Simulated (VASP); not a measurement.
## CaOsC2: relaxation of cell and atoms with PBE

Crystal: CaOsC2.

```
Ca Os C
1.0
     3.61247    0.00000    0.00000
    -1.80623    3.12849    0.00000
     0.00000    0.00000    6.04245
Ca Os C
1 1 2
Direct
  0.00000 0.00000 0.00000
  0.33333 0.66667 0.50000
  0.00000 0.00000 0.40935
  0.00000 0.00000 0.59065
```

```json
{
  "Program": "VASP 6.6.1",
  "Task": "relaxation of cell and atoms",
  "Functional": "PBE",
  "Potentials or basis": "VASP PAW PBE potentials, release 64 (Ca_sv, Os, C)",
  "Cutoff": "600 eV",
  "k mesh": "6 × 6 × 4",
  "Occupations": "gaussian, width 0.1 eV",
  "Spin": "no spin polarisation",
  "Dipole correction": "no",
  "Further INCAR settings": "ALGO = Normal; EDIFF = 1e-06; IBRION = 2; EDIFFG = -0.04; NSW = 90; ISIF = 3"
}
```

```json
{
  "Relaxed volume": "15.82 Å³/atom",
  "Relaxed cell": "a = 3.472 Å, b = 3.472 Å, c = 6.061 Å, α = 90.00°, β = 90.00°, γ = 120.00°",
  "Space group after relaxing (to 0.1 Å)": "P-6m2 (No. 187)",
  "Pressure after relaxing": "0.1 GPa",
  "Band gap on the k mesh": "zero (bands 13 and 14 overlap by 0.33 eV)"
}
```

Forces on the atoms (eV/Å):
```
Ca   0.000  0.000  0.000
Os   0.000  0.000  0.000
C    0.000  0.000  0.003
C    0.000  0.000 -0.003
```

Final structure:
```
CELL_PARAMETERS angstrom
3.47184 0.00000 0.00000
-1.73592 3.00670 0.00000
0.00000 0.00000 6.06079
ATOMIC_POSITIONS crystal
Ca 0.00000 0.00000 0.00000
Os 0.33333 0.66667 0.50000
C 0.00000 0.00000 0.38210
C 0.00000 0.00000 0.61790
```

Levels at points of the mesh, in eV from the Fermi level:
```tsv
k point	band 11	band 12	band 13	band 14	band 15	band 16
(0.00, 0.00, 0.00)	-2.92	-1.30	0.05	3.00	3.17	3.17
(0.50, 0.00, 0.00)	-2.57	-1.97	-1.80	-0.14	0.61	1.64
(0.00, 0.00, 0.50)	-2.89	-1.65	0.08	3.01	3.01	3.36
(0.50, 0.00, 0.50)	-2.53	-1.95	-1.55	-0.21	0.26	1.41
```

It took 7.9 min on 1 thread of Intel Xeon 8481C (shared host), peak memory 0.24 GiB.

Caveat: spin-orbit coupling is left out, which moves the levels of the heavy elements.
